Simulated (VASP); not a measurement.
Input of a VASP 6.6.1 run:

INCAR

```
SYSTEM = Ir4Pt3
ALGO = Normal ; EDIFF = 1E-6
ENCUT = 500 ; GGA = PE
GGA_COMPAT = .False. ; ISIF = 2
ISMEAR = 0 ; LASPH = .True.
LCHARG = .False. ; LREAL = .False.
LWAVE = .False. ; NBANDS = 42
NELM = 120 ; PREC = Accurate
SIGMA = 0.2
```

File KPOINTS:

```
k-points
0
Gamma
  4 4 3
  0 0 0
```

Contents of POSCAR:

```
Ir4Pt3
1.0
    4.6606830074      0.0000000000      0.0000000000
    0.0000000000      4.6606830074      0.0000000000
    0.0000000000      0.0000000000      7.4459941918
Ir Pt
4 3
Direct
    0.5000000000      0.0000000000      0.5000000000
    0.0000000000      0.5000000000      0.5000000000
    0.5000000000      0.5000000000      0.0000000000
    0.5000000000      0.5000000000      0.5000000000
    0.0000000000      0.0000000000      0.0000000000
    0.0000000000      0.0000000000      0.6762423918
    0.0000000000      0.0000000000      0.3237576082
```

Potentials or basis: VASP PAW PBE potentials, release 64 (Ir, Pt).

Command:

```bash
$ cat potpaw_PBE.64/Ir/POTCAR potpaw_PBE.64/Pt/POTCAR > POTCAR
$ mpirun -np 1 vasp_std > vasp.out
```

(1) What does it give for the pressure?

(2) Estimate the band gap on the k mesh.

(3) What does it give for the largest force?

## Answers

(1) -0.1 GPa.

(2) zero (bands 33 and 34 overlap by 0.77 eV).

(3) 0.066 eV/Å.

Caveat: spin-orbit coupling is left out, which moves the levels of the heavy elements.

The PBE single point behind this (7 atoms in its input) took 81 s of wall time on one MPI rank of Intel Xeon 8481C. The host was shared with other jobs, which can slow a run.
